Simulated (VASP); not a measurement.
# GaSb (I-4m2) in VASP: a series of runs, part 2 of 2

VASP 6.6.1. Earlier steps stand in the parts before.

### Step 3. Single point, PBEsol

The input, INCAR:

```
SYSTEM = GaSb
  PREC = Accurate
  ENCUT = 500
  EDIFF = 1E-6
  ISMEAR = 0
  SIGMA = 0.01
  LREAL = .False.
  LASPH = .True.
  NELM = 120
  ALGO = Normal
  ISIF = 2
  LWAVE = .False.
  LCHARG = .False.
  GGA = PS
  NBANDS = 16
  GGA_COMPAT = .False.
```

The input, KPOINTS:

```
Automatic mesh
0
Gamma
  10 10 10
  0 0 0
```

The input, POSCAR:

```
GaSb
1.0
    0.0000000000      3.0373364174      3.0720363810
    3.0373364174      0.0000000000      3.0720363810
    3.0373364174      3.0373364174      0.0000000000
Ga Sb
1 1
Direct
    0.0000000000      0.0000000000      0.0000000000
    0.2500000000      0.2500000000      0.2500000000
```

Potentials or basis: VASP PAW PBE potentials, release 64 (Ga_d, Sb).

The run is started by

```bash
cat potpaw_PBE.64/Ga_d/POTCAR potpaw_PBE.64/Sb/POTCAR > POTCAR
mpirun -np 1 vasp_std > vasp.out
```

OUTCAR:

```text
SYSTEM = GaSb
   PREC = Accurate
   ENCUT = 500
   EDIFF = 1E-6
   ISMEAR = 0
   LREAL = .False.
   LASPH = .True.
   NELM = 120
   ISIF = 2
   GGA = PS

 ion  position               nearest neighbor table
   1  0.000  0.000  0.000-   2 2.64   2 2.64   2 2.64   2 2.64
   2  0.250  0.250  0.250-   1 2.64   1 2.64   1 2.64   1 2.64

  LATTYP: Found a body centered tetragonal cell.
 ALAT       =     4.2954423550
 C/A-ratio  =     1.4303702050

  Lattice vectors:

 A1 = (  -3.0373364174,   0.0000000000,   3.0720363810)
 A2 = (   3.0373364174,   0.0000000000,   3.0720363810)
 A3 = (   0.0000000000,   3.0373364174,  -3.0720363810)

Analysis of symmetry for initial positions (statically):
=====================================================================
 Subroutine PRICEL returns:
 Original cell was already a primitive cell.

 Routine SETGRP: Setting up the symmetry group for a
 body centered tetragonal supercell.

 Subroutine GETGRP returns: Found  8 space group operations
 (whereof  8 operations were pure point group operations)
 out of a pool of 16 trial point group operations.

The static configuration has the point symmetry D_2d.

Analysis of symmetry for dynamics (positions and initial velocities):
=====================================================================
 Subroutine PRICEL returns:
 Original cell was already a primitive cell.

 Routine SETGRP: Setting up the symmetry group for a
 body centered tetragonal supercell.

 Subroutine GETGRP returns: Found  8 space group operations
 (whereof  8 operations were pure point group operations)
 out of a pool of 16 trial point group operations.

The dynamic configuration has the point symmetry D_2d.

 Subroutine INISYM returns: Found  8 space group operations
 (whereof  8 operations are pure point group operations),
 and found     1 'primitive' translations

----------------------------------------------------------------------------------------

                                     Primitive cell

  volume of cell :      56.6816

  direct lattice vectors                    reciprocal lattice vectors
     0.000000000  3.037336417  3.072036381    -0.164617919  0.164617919  0.162758489
     3.037336417  0.000000000  3.072036381     0.164617919 -0.164617919  0.162758489
     3.037336417  3.037336417  0.000000000     0.164617919  0.164617919 -0.162758489

  length of vectors
     4.320048615  4.320048615  4.295442355     0.284057114  0.284057114  0.284057114

  position of ions in fractional coordinates (direct lattice)
     0.000000000  0.000000000  0.000000000
     0.250000000  0.250000000  0.250000000

  ion indices of the primitive-cell ions
   primitive index   ion index
                 1           1
                 2           2

----------------------------------------------------------------------------------------

 KPOINTS: Automatic mesh

Automatic generation of k-mesh.
 Grid dimensions read from file:
 generate k-points for:   10   10   10

 Generating k-lattice:

  Cartesian coordinates                     Fractional coordinates (reciprocal lattice)
    -0.016461792  0.016461792  0.016275849     0.100000000  0.000000000  0.000000000
     0.016461792 -0.016461792  0.016275849     0.000000000  0.100000000  0.000000000
     0.016461792  0.016461792 -0.016275849     0.000000000  0.000000000  0.100000000

  Length of vectors
     0.028405711  0.028405711  0.028405711

  Shift w.r.t. Gamma in fractional coordinates (k-lattice)
     0.000000000  0.000000000  0.000000000

 Subroutine IBZKPT returns following result:
 ===========================================

 Found    102 irreducible k-points:

 Following reciprocal coordinates:
            Coordinates               Weight
  0.000000  0.000000  0.000000      1.000000
  0.100000  0.000000  0.000000      8.000000
  0.200000  0.000000  0.000000      8.000000
  0.300000  0.000000  0.000000      8.000000
  0.400000  0.000000  0.000000      8.000000
  0.500000  0.000000  0.000000      4.000000
[... 16 lines left out ...]
  0.300000  0.300000  0.000000      2.000000
  0.400000  0.300000  0.000000      8.000000
 [... further k-points ...]
   k-points           NKPTS =    102   k-points in BZ     NKDIM =    102   number of bands    NBANDS=     16
   number of dos      NEDOS =    301   number of ions     NIONS =      2
   total plane-waves  NPLWV =  32768
   dimension x,y,z NGX =    32 NGY =   32 NGZ =   32
   dimension x,y,z NGXF=    64 NGYF=   64 NGZF=   64
   ions per type =               1   1
   NGX,Y,Z   is equivalent  to a cutoff of  12.31, 12.31, 12.38 a.u.
   NGXF,Y,Z  is equivalent  to a cutoff of  24.63, 24.63, 24.77 a.u.
 SYSTEM =  GaSb
   PREC   = accura    normal or accurate (medium, high low for compatibility)
   ISTART =      0    job   : 0-new  1-cont  2-samecut
   ICHARG =      2    charge: 1-file 2-atom 10-const
   ISPIN  =      1    spin polarized calculation?
   LNONCOLLINEAR =      F non collinear calculations
   LSORBIT =      F    spin-orbit coupling
   LASPH  =      T    aspherical Exc in radial PAW
   ENCUT  =  500.0 eV  36.75 Ry    6.06 a.u.   7.88  7.88  7.83*2*pi/ulx,y,z
   NELM   =    120;   NELMIN=  2; NELMDL= -5     # of ELM steps
   EDIFF  = 0.1E-05   stopping-criterion for ELM
   LREAL  =      F    real-space projection
   EDIFFG = 0.1E-04   stopping-criterion for IOM
   NSW    =      0    number of steps for IOM
   IBRION =     -1    ionic relax: 0-MD 1-quasi-New 2-CG
   NFREE  =      0    steps in history (QN), initial steepest desc. (CG)
   ISIF   =      2    stress and relaxation
   ISYM   =      2    0-nonsym 1-usesym 2-fastsym
   POTIM  = 0.5000    time-step for ionic-motion
   TEBEG  =    0.0;   TEEND  =   0.0 temperature during run
   PSTRESS=    0.0 pullay stress
   NELECT =      18.0000    total number of electrons
   NUPDOWN=      -1.0000    fix difference up-down
   EMIN   =  10.00;   EMAX   =-10.00  energy-range for DOS
   EFERMI =   0.00;   METHOD = LEGACY
   ISMEAR =     0;   SIGMA  =   0.01  broadening in eV -4-tet -1-fermi 0-gaus
   EFERMI_NEDOS =   21; number of points for ismear=-14 and -15
   IALGO  =     38    algorithm
   IMIX   =      4    mixing-type and parameters
     AMIX     =   0.40;   BMIX     =  1.00
     AMIX_MAG =   1.60;   BMIX_MAG =  1.00
  volume/ion in A,a.u.               =      28.34       191.25
  Fermi-wavevector in a.u.,A,eV,Ry     =   1.116910  2.110654 16.973112  1.247489
  Thomas-Fermi vector in A             =   2.253528
   LORBIT       =      0    0 simple, 1 ext, 2 COOP (PROOUT), +10 PAW based schemes
   GGA     = PS    functional components
   LHFCALC =     F    Hartree Fock is set to
   AEXX    =    0.0000 exact exchange contribution
   IVDW    =     0    specifies the selected vdW correction
   LEPSILON=     F    determine dielectric tensor
   LRPA    =     F    only Hartree local field effects (RPA)
 non-spin polarized calculation
 Gauss-broadening in eV      SIGMA  =   0.01
  energy-cutoff  :      500.00
  volume of cell :       56.68
 maximum number of plane-waves:      1454
   NGX = 15   NGY = 15   NGZ = 15

 number of electron      17.9999985 magnetization

 Free energy of the ion-electron system (eV)
  ---------------------------------------------------
  ext. energy  EPLUGINS =         0.00000000
  ---------------------------------------------------
  free energy    TOTEN  =        -8.15203577 eV

  energy without entropy =       -8.15203533  energy(sigma->0) =       -8.15203555

 E-fermi :   4.8750     XC(G=0):  -9.3103

 val. band max:        4.8551546232   @ k =   0.0000   0.0000   0.0000
 cond. band min:       4.8931078908   @ k =   0.0000   0.0000   0.0000
 fundamental gap:      0.0379532676
 Fermi energy:         4.8749505883

 k-point     1 :       0.0000    0.0000    0.0000
  band No.  band energies     occupation
      1     -10.1864      2.00000
      2     -10.1850      2.00000
      3     -10.1850      2.00000
      4     -10.1342      2.00000
      5     -10.1330      2.00000
      6      -6.7407      2.00000
[... 8 lines left out ...]
     15      13.3529      0.00000
     16      13.5486      0.00000
[... 419 lines left out ...]
 k-point    24 :       0.4000    0.3000    0.0000
  band No.  band energies     occupation
      1     -10.2236      2.00000
      2     -10.1658      2.00000
      3     -10.1652      2.00000
      4     -10.1415      2.00000
      5     -10.1313      2.00000
      6      -5.1233      2.00000
[... 8 lines left out ...]
     15      15.1812      0.00000
     16      15.2311      0.00000

 [... further k-points ...]

------------------------ aborting loop because EDIFF is reached ----------------------------------------

  FORCE on cell =-STRESS in cart. coord.  units (eV):
  Direction    XX          YY          ZZ          XY          YZ          ZX
  --------------------------------------------------------------------------------------
  -------------------------------------------------------------------------------------
  Total        0.2084136      0.2084136      0.0252064      0.0000000     -0.0000000      0.0000000
  in kB        5.8910731      5.8910731      0.7124917      0.0000000     -0.0000000      0.0000000
  external PRESSURE =       4.1648793 kB  Pullay stress =       0.0000000 kB

 VOLUME and BASIS-vectors are now :
 -----------------------------------------------------------------------------
  energy-cutoff  :      500.00
  volume of cell :       56.68
      direct lattice vectors                 reciprocal lattice vectors
     0.000000000  3.037336417  3.072036381    -0.164617919  0.164617919  0.162758489
     3.037336417  0.000000000  3.072036381     0.164617919 -0.164617919  0.162758489
     3.037336417  3.037336417  0.000000000     0.164617919  0.164617919 -0.162758489

 POSITION                                       TOTAL-FORCE (eV/Angst)
 -----------------------------------------------------------------------------------
      0.00000      0.00000      0.00000         0.000000      0.000000     -0.000000
      1.51867      1.51867      1.53602        -0.000000     -0.000000      0.000000
 -----------------------------------------------------------------------------------
    total drift:                               -0.000000     -0.000000      0.000001

  FREE ENERGIE OF THE ION-ELECTRON SYSTEM (eV)
  ---------------------------------------------------
  free  energy   TOTEN  =        -8.1520357659 eV

  energy  without entropy=       -8.1520353330  energy(sigma->0) =       -8.15203555
```

stdout:

```text
POSCAR found type information on POSCAR GaSb
 POSCAR found :  2 types and       2 ions
 scaLAPACK will be used
 -----------------------------------------------------------------------------
|                                                                             |
|                                                                             |
|     You enforced a specific xc type in the INCAR file but a different       |
|     I HOPE YOU KNOW WHAT YOU ARE DOING!                                     |
|                                                                             |
 -----------------------------------------------------------------------------

 LDA part: xc-table for (Slater+PW92), standard interpolation
 POSCAR, INCAR and KPOINTS ok, starting setup
 FFT: planning ... GRIDC
 FFT: planning ... GRID_SOFT
 FFT: planning ... GRID
 WAVECAR not read
 entering main loop
```

Wall time 51 s (1 thread of Intel Xeon (Emerald Rapids), shared host); peak memory 0.24 GiB.

What came out:

```
Free energy            : -8.1520 eV
Pressure               : 0.4 GPa
Band gap on the k mesh : 0.04 eV
```

Stress tensor (GPa, compression positive):
```
0.59 0.00 0.00
0.00 0.59 0.00
0.00 0.00 0.07
```

Levels at points of the mesh, in eV from the valence-band top:
```tsv
k point	band 5	band 6	band 7	band 8	band 9	band 10	band 11	band 12	band 13	band 14
(0.00, 0.00, 0.00)	-14.99	-11.60	-0.07	0.00	0.00	0.04	2.72	2.72	2.75	5.61
(0.50, 0.00, 0.00)	-14.99	-9.94	-6.47	-1.24	-1.15	0.34	3.66	3.73	6.29	9.28
(0.50, 0.50, 0.00)	-14.99	-9.12	-6.94	-2.60	-2.60	0.86	1.17	8.70	8.70	10.01
(0.50, 0.00, 0.50)	-14.98	-9.08	-6.88	-2.67	-2.66	0.78	1.09	8.70	8.71	10.04
```

Caveat: semilocal functionals underestimate gaps, and a narrow one can read as zero; the PAW data sets were made with another functional, which shifts forces and pressure a little; spin-orbit coupling is left out, which moves the levels of the heavy elements. A k mesh can miss the band edges.

The gap in the log of VASP goes by the Fermi energy; the results here count the filled bands.